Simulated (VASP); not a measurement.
Here is a VASP 6.6.1 calculation.

File INCAR:

```
SYSTEM = Cu
PREC     = Accurate       ! precision mode
ENCUT    = 600            ! plane-wave cutoff, eV
EDIFF    = 1E-6           ! SCF threshold, eV
ISMEAR   = -1             ! smearing method
SIGMA    = 0.1            ! smearing width, eV
LREAL    = .False.        ! projectors in reciprocal space
LASPH    = .True.         ! aspherical terms in the spheres
NELM     = 120            ! most SCF steps
ALGO     = Normal         ! electronic algorithm
ISIF     = 2              ! what is computed and relaxed
LWAVE    = .False.        ! write WAVECAR
LCHARG   = .True.         ! write CHGCAR
GGA      = PS             ! functional
LELF     = .True.         ! ELF
LVHAR    = .True.       
NBANDS   = 30             ! bands
GGA_COMPAT= .False.
```

KPOINTS

```
Automatic mesh
0
Gamma
  11 11 3
  0 0 0
```

POSCAR

```
Cu
1.0
    2.5307640000      0.0000000000      0.0000000000
   -1.2653820000      2.1917059150      0.0000000000
    0.0000000000      0.0000000000      8.2618150000
Cu
4
Direct
    0.0000000000      0.0000000000      0.0000000000
    0.0000000000      0.0000000000      0.5000000000
    0.3333333333      0.6666666667      0.2500000000
    0.6666666667      0.3333333333      0.7500000000
```

Potentials or basis: VASP PAW PBE potentials, release 64 (Cu).

Run with:

```sh
$ cat potpaw_PBE.64/Cu/POTCAR > POTCAR
$ mpirun -np 1 vasp_std > vasp.out
```

Estimate the pressure.

-1.4 GPa.

What does it give for the band gap on the k mesh?

Zero (bands 22 and 23 overlap by 4.42 eV).

Stress tensor (GPa, compression positive):
```
-2.00  0.00  0.00
 0.00 -2.00  0.00
 0.00  0.00 -0.13
```

Caveat: the PAW data sets were made with another functional, which shifts forces and pressure a little.

Timing: the PBEsol single point behind this (4 atoms in its input) took 96 s of wall time on one MPI rank of Intel Xeon 8481C. The host was shared with other jobs, which can slow a run.
